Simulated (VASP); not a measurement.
Write the native input for VASP 6.6.1 that does the following.

```
Task                   : single point
Functional             : PBE
Potentials or basis    : VASP PAW PBE potentials, release 64 (K_sv, Pb_d)
Cutoff                 : 520 eV
k mesh                 : 6 × 6 × 6
Occupations            : gaussian, width 0.2 eV
Spin                   : no spin polarisation
Dipole correction      : no
Further INCAR settings : ALGO = Fast; EDIFF = 1e-07; NBANDS = 51
```

The structure of K3Pb lies in POSCAR:

```
K3Pb
1.0
    0.0155475359      4.4921637422      4.5111364067
    4.6174773598      4.4835537054      0.0223616616
   -4.6223389358      8.9509829939     -4.4905665905
K Pb
6 2
Direct
    0.3750099974      0.3757009961      0.8750897388
    0.8744270457      0.8760884358      0.3749893381
    0.7523280538      0.7497324997      0.7491160707
    0.2494442325      0.2503850207      0.2503159440
    0.1253604552      0.1244199359      0.6253052672
    0.6244278203      0.6242970850      0.1249273587
   -0.0000881875     -0.0019367386     -0.0000205742
    0.4990905826      0.5013127654      0.5002768567
```

The input as run:

INCAR

```
SYSTEM = K3Pb
PREC = Accurate
ENCUT = 520
EDIFF = 1E-7
ISMEAR = 0
SIGMA = 0.2
LREAL = .FALSE.
LASPH = .TRUE.
NELM = 60
ALGO = Fast
ISIF = 2
LWAVE = .FALSE.
LCHARG = .FALSE.
GGA = PE
NBANDS = 51
LUSENCCL = .FALSE.
```

KPOINTS

```
regular mesh
0
G
  6 6 6
  0 0 0
```

Potentials or basis: VASP PAW PBE potentials, release 64 (K_sv, Pb_d).

Launch:

```console
$ cat potpaw_PBE.64/K_sv/POTCAR potpaw_PBE.64/Pb_d/POTCAR > POTCAR
$ mpirun -np 1 vasp_std > vasp.out
```

Results of the run:

```yaml
Pressure: -0.1 GPa
Largest_force: 0.009 eV/Å
Band_gap_on_the_k_mesh: zero (bands 41 and 42 overlap by 0.25 eV)
```

Caveat: spin-orbit coupling is left out, which moves the levels of the heavy elements.

Wall time 33 min on 1 × NVIDIA H100 80GB with 1 thread of AMD EPYC 7R13 Processor (Zen 3), on a shared host, peak memory 2.5 GiB.
